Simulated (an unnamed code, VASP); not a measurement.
**One calculation of Ag, two programs**

```
Ag
1.0
     0.00000    2.96501    2.96501
     2.96501    0.00000    2.96501
     2.96501    2.96501    0.00000
Ag
2
Direct
  0.12500 0.12500 0.12500
  0.87500 0.87500 0.87500
```

Alike in both runs: task single point; functional LDA; k mesh 10 × 10 × 10; occupations fermi-dirac, width 0.1 eV; no spin polarisation.

```csv
,VASP,unnamed code
version,VASP 6.6.1,unnamed code
potentials or method,"VASP PAW LDA potentials, release 64 (Ag), cutoff 520 eV","plane waves (420 eV) with PAW, scalar-relativistic"
valence electrons in the cell,22,38
```

```csv
,VASP,unnamed code,unnamed code less VASP
pressure (GPa),0.0,0.0,-0.02
```

LDA's correlation is that of Perdew and Zunger in VASP and of Perdew and Wang (1992) in the unnamed code. VASP's potentials hold 22 valence electrons a cell and the unnamed code's 38, so a difference there can come from the potentials and not from the codes.
